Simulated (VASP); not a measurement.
Crystal: BaO.

```xyz
2
Lattice="0.0000 2.7500 2.7500 2.7500 0.0000 2.7500 2.7500 2.7500 0.0000" Properties=species:S:1:pos:R:3 pbc="T T T"
Ba    0.0000    0.0000    0.0000
O     2.7500    2.7500    2.7500
```

Program: VASP 6.6.1. Alike in all runs: task single point; potentials or basis VASP PAW PBE potentials, release 64 (Ba_sv, O); no spin polarisation; cell as given; k mesh 3 × 3 × 3; cutoff (eV) 520; smearing gaussian 0.01 eV.

Q: Order these runs on this cell by their band gap on the k mesh, lowest first.
A. level PBE-based global hybrid with 40 % exact exchange; share of exact exchange 0.4
B. level PBE-based global hybrid with 10 % exact exchange; share of exact exchange 0.1
C. level PBE-based global hybrid with 25 % exact exchange; share of exact exchange 0.25

A: B (3.42 eV), C (4.69 eV), A (5.99 eV).

Caveats: all runs use coarse meshes; spin-orbit coupling is left out, which moves the levels of the heavy elements; an odd mesh through Γ misses points on the zone boundary, where band edges can lie.

Timing: 3 timed runs behind this (inputs of 2 atoms) took 64 to 69 s of wall time each, on one MPI rank of Intel Xeon Platinum 8259CL (Skylake/Cascade Lake). Launch command: `mpirun -np 1 vasp_std > vasp.out`. The hosts were shared with other jobs, which can slow a run.
